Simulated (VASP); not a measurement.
# TeWSe in VASP: single point with PBEsol+D3(BJ)

Aim: the single point of TeWSe with PBEsol+D3(BJ).

All numbers are computed with VASP 6.6.1; they aren't measurements. Logs are shortened: lines on timing, memory, paths and dates and some standing lists are left out, and cuts for length are marked.

### 1 The cell of the first run

The cell holds a slab with vacuum, 3 atoms: a = 3.394 Å, b = 3.394 Å, c = 25.300 Å, α = 90.00°, β = 90.00°, γ = 120.00°.

### 2 Single point, PBEsol+D3(BJ)

File INCAR:

```
ALGO     = Normal         # electronic algorithm
DIPOL    = 0.5 0.5 0.628
EDIFF    = 1E-6           # SCF threshold, eV
ENCUT    = 400            # plane-wave cutoff, eV
GGA      = PS             # functional
GGA_COMPAT= False        
IDIPOL   = 3            
ISIF     = 2              # what is computed and relaxed
ISMEAR   = 0              # smearing method
IVDW     = 12             # dispersion correction
LASPH    = True           # aspherical terms in the spheres
LCHARG   = False          # write CHGCAR
LDIPOL   = True         
LREAL    = False          # projectors in reciprocal space
LWAVE    = False          # write WAVECAR
NBANDS   = 20             # bands
NELM     = 120            # most SCF steps
NELMDL   = -8           
PREC     = Accurate       # precision mode
SIGMA    = 0.04           # smearing width, eV
```

File KPOINTS:

```
k-points
0
Gamma
  12 12 1
```

File POSCAR:

```
TeWSe
1.0
    3.3942094410      0.0000000000      0.0000000000
   -1.6971047205      2.9394716017      0.0000000000
    0.0000000000      0.0000000000     25.3000000000
Se W Te
1 1 1
Direct
    0.3333333333      0.6666666667      0.5607882744
    0.0000000000      0.0000000000      0.6242868539
    0.3333333333      0.6666666667      0.6976475310
```

Potentials or basis: VASP PAW PBE potentials, release 64 (Se, W_sv, Te).

Run with:

```
cat potpaw_PBE.64/Se/POTCAR potpaw_PBE.64/W_sv/POTCAR potpaw_PBE.64/Te/POTCAR > POTCAR
mpirun -np 1 vasp_std > vasp.out
```

OUTCAR:

```text
EDIFF = 1E-6
   ENCUT = 400
   GGA = PS
   ISIF = 2
   ISMEAR = 0
   IVDW = 12
   LASPH = True
   LREAL = False
   NELM = 120
   NELMDL = -8
   PREC = Accurate
 IVDW          = 12

 ion  position               nearest neighbor table
   1  0.333  0.667  0.561-   2 2.53   2 2.53   2 2.53
   2  0.000  0.000  0.624-   1 2.53   1 2.53   1 2.53   3 2.70   3 2.70   3 2.70
   3  0.333  0.667  0.698-   2 2.70   2 2.70   2 2.70

  LATTYP: Found a hexagonal cell.
 ALAT       =     3.3942094410
 C/A-ratio  =     7.4538712003

  Lattice vectors:

 A1 = (   3.3942094410,   0.0000000000,   0.0000000000)
 A2 = (  -1.6971047205,   2.9394716017,   0.0000000000)
 A3 = (   0.0000000000,   0.0000000000,  25.3000000000)

Analysis of symmetry for initial positions (statically):
=====================================================================
 Subroutine PRICEL returns:
 Original cell was already a primitive cell.

 Routine SETGRP: Setting up the symmetry group for a
 hexagonal supercell.

 Subroutine GETGRP returns: Found  6 space group operations
 (whereof  6 operations were pure point group operations)
 out of a pool of 24 trial point group operations.

The static configuration has the point symmetry C_3v.

Analysis of symmetry for dynamics (positions and initial velocities):
=====================================================================
 Subroutine PRICEL returns:
 Original cell was already a primitive cell.

 Routine SETGRP: Setting up the symmetry group for a
 hexagonal supercell.

 Subroutine GETGRP returns: Found  6 space group operations
 (whereof  6 operations were pure point group operations)
 out of a pool of 24 trial point group operations.

The dynamic configuration has the point symmetry C_3v.

 Subroutine INISYM returns: Found  6 space group operations
 (whereof  6 operations are pure point group operations),
 and found     1 'primitive' translations

----------------------------------------------------------------------------------------

                                     Primitive cell

  volume of cell :     252.4227

  direct lattice vectors                    reciprocal lattice vectors
     3.394209441  0.000000000  0.000000000     0.294619415  0.170098599  0.000000000
    -1.697104721  2.939471602  0.000000000     0.000000000  0.340197197  0.000000000
     0.000000000  0.000000000 25.300000000     0.000000000  0.000000000  0.039525692

  length of vectors
     3.394209441  3.394209441 25.300000000     0.340197197  0.340197197  0.039525692

[... 76 lines left out ...]
   EDIFF  = 0.1E-05   stopping-criterion for ELM
   LREAL  =      F    real-space projection
[... 7 lines left out ...]
   TEBEG  =    0.0;   TEEND  =   0.0 temperature during run
   PSTRESS=    0.0 pullay stress
   NELECT =      26.0000    total number of electrons
   NUPDOWN=      -1.0000    fix difference up-down
   EMIN   =  10.00;   EMAX   =-10.00  energy-range for DOS
   EFERMI =   0.00;   METHOD = LEGACY
   ISMEAR =     0;   SIGMA  =   0.04  broadening in eV -4-tet -1-fermi 0-gaus
   EFERMI_NEDOS =   21; number of points for ismear=-14 and -15
   IALGO  =     38    algorithm
   IMIX   =      4    mixing-type and parameters
     AMIX     =   0.40;   BMIX     =  1.00
     AMIX_MAG =   1.60;   BMIX_MAG =  1.00
  volume/ion in A,a.u.               =      84.14       567.81
  Fermi-wavevector in a.u.,A,eV,Ry     =   0.767402  1.450180  8.012558  0.588906
  Thomas-Fermi vector in A             =   1.867951
   LORBIT       =      0    0 simple, 1 ext, 2 COOP (PROOUT), +10 PAW based schemes
   GGA     = PS    functional components
   LHFCALC =     F    Hartree Fock is set to
   AEXX    =    0.0000 exact exchange contribution
   IVDW    =    12    specifies the selected vdW correction
   LEPSILON=     F    determine dielectric tensor
   LRPA    =     F    only Hartree local field effects (RPA)
 non-spin polarized calculation
 Gauss-broadening in eV      SIGMA  =   0.04
  energy-cutoff  :      400.00
  volume of cell :      252.42
 maximum number of plane-waves:      4691
 NGX is ok and might be reduce to    24
   NGX = 11   NGY = 11   NGZ = 83

 dipolmoment           0.000000      0.000000      0.000006 electrons x Angstroem

 number of electron      26.0000004 magnetization

 dipolmoment           0.000000      0.000000     -0.036521 electrons x Angstroem

 Free energy of the ion-electron system (eV)
  ---------------------------------------------------
  ext. energy  EPLUGINS =         0.00000000
  ---------------------------------------------------
  free energy    TOTEN  =       -22.04647817 eV

  energy without entropy =      -22.04647817  energy(sigma->0) =      -22.04647817

 E-fermi :  -1.4703     XC(G=0):  -3.2856

 val. band max:       -1.8384268249   @ k =   0.3333   0.3333   0.0000
 cond. band min:      -0.4071801596   @ k =   0.3333   0.3333   0.0000
 fundamental gap:      1.4312466653
 Fermi energy:        -1.4703365002

 k-point     1 :       0.0000    0.0000    0.0000
  band No.  band energies     occupation
      1     -75.6622      2.00000
      2     -39.9134      2.00000
      3     -39.8102      2.00000
      4     -39.8102      2.00000
      5     -15.9929      2.00000
      6     -14.4617      2.00000
[... 426 lines left out ...]
     19       4.0330      0.00000
     20       6.3858      0.00000

------------------------ aborting loop because EDIFF is reached ----------------------------------------

 vacuum level on the upper side and lower side of the slab       (xc-potential included)        -0.332         0.314

 Edisp (eV)   -0.95511

 E8    (eV) :    -0.6781

  FORCE on cell =-STRESS in cart. coord.  units (eV):
  Direction    XX          YY          ZZ          XY          YZ          ZX
  --------------------------------------------------------------------------------------
  -------------------------------------------------------------------------------------
  Total      -1.04059    -1.04059     0.29151    -0.00000    -0.00000     0.00000
  in kB      -6.60481    -6.60481     1.85027    -0.00000    -0.00000     0.00000
  external pressure =       -3.79 kB  Pullay stress =        0.00 kB

 VOLUME and BASIS-vectors are now :
 -----------------------------------------------------------------------------
  energy-cutoff  :      400.00
  volume of cell :      252.42
      direct lattice vectors                 reciprocal lattice vectors
     3.394209441  0.000000000  0.000000000     0.294619415  0.170098599  0.000000000
    -1.697104721  2.939471602  0.000000000     0.000000000  0.340197197  0.000000000
     0.000000000  0.000000000 25.300000000     0.000000000  0.000000000  0.039525692

 POSITION                                       TOTAL-FORCE (eV/Angst)
 -----------------------------------------------------------------------------------
     -0.00000      1.95965     14.18794        -0.000000     -0.000000     -0.109965
      0.00000      0.00000     15.79446         0.000000     -0.000000      0.034414
     -0.00000      1.95965     17.65048        -0.000000      0.000000      0.075551
 -----------------------------------------------------------------------------------
    total drift:                                0.000000     -0.000000     -0.000728

  FREE ENERGIE OF THE ION-ELECTRON SYSTEM (eV)
  ---------------------------------------------------
  free  energy   TOTEN  =       -23.0015921727 eV

  energy  without entropy=      -23.0015921727  energy(sigma->0) =      -23.00159217

 vacuum level on the upper side and lower side of the slab         2.849         3.512
```

OSZICAR:

```text
N       E                     dE             d eps       ncg     rms          rms(c)
DAV:   1     0.145109161052E+03    0.14511E+03   -0.11726E+04   920   0.812E+02
DAV:   2    -0.103026742844E+02   -0.15541E+03   -0.15219E+03  1000   0.198E+02
DAV:   3    -0.227177936833E+02   -0.12415E+02   -0.12353E+02  1068   0.552E+01
[... 18 lines left out ...]
DAV:  22    -0.220464623753E+02   -0.24794E-04   -0.99767E-07   800   0.553E-03    0.241E-03
DAV:  23    -0.220464714891E+02   -0.91138E-05   -0.21074E-07   772   0.176E-03    0.148E-03
DAV:  24    -0.220464756879E+02   -0.41988E-05   -0.68733E-08   672   0.750E-04    0.100E-03
DAV:  25    -0.220464775570E+02   -0.18690E-05   -0.34117E-08   684   0.478E-04    0.468E-04
DAV:  26    -0.220464781695E+02   -0.61248E-06   -0.14321E-08   572   0.412E-04
   1 F= -.23001592E+02 E0= -.23001592E+02  d E =-.524108E-40
```

stdout:

```text
POSCAR found type information on POSCAR SeW Te
 POSCAR found :  3 types and       3 ions
 scaLAPACK will be used
 -----------------------------------------------------------------------------
|                                                                             |
|                                                                             |
|     You enforced a specific xc type in the INCAR file but a different       |
|     I HOPE YOU KNOW WHAT YOU ARE DOING!                                     |
|                                                                             |
 -----------------------------------------------------------------------------

 LDA part: xc-table for (Slater+PW92), standard interpolation
 POSCAR, INCAR and KPOINTS ok, starting setup
 FFT: planning ... GRIDC
 FFT: planning ... GRID_SOFT
 FFT: planning ... GRID
 WAVECAR not read
 entering main loop
```

Run time: 2.5 min. Hardware: 1 thread of Intel Xeon 8481C, shared host; peak memory 0.35 GiB.

What came out:

- Free energy: -23.0016 eV
- Largest force: 0.110 eV/Å
- Band gap on the k mesh: 1.43 eV
- Dispersion energy per atom: -0.318 eV

Forces on the atoms (eV/Å):
```
Se   0.000  0.000 -0.110
W    0.000  0.000  0.034
Te   0.000  0.000  0.076
```

Levels at points of the mesh, in eV from the valence-band top:
| k point | band 9 | band 10 | band 11 | band 12 | band 13 | band 14 | band 15 | band 16 | band 17 | band 18 |
| --- | --- | --- | --- | --- | --- | --- | --- | --- | --- | --- |
| (0.00, 0.00, 0.00) | -2.24 | -2.24 | -0.83 | -0.83 | -0.19 | 3.00 | 3.00 | 3.83 | 3.83 | 4.03 |
| (0.50, 0.00, 0.00) | -3.87 | -2.77 | -1.92 | -0.90 | -0.53 | 2.21 | 2.38 | 3.29 | 4.18 | 4.38 |

Caveat: the PAW data sets were made with another functional, which shifts forces and pressure a little; spin-orbit coupling is left out, which moves the levels of the heavy elements.
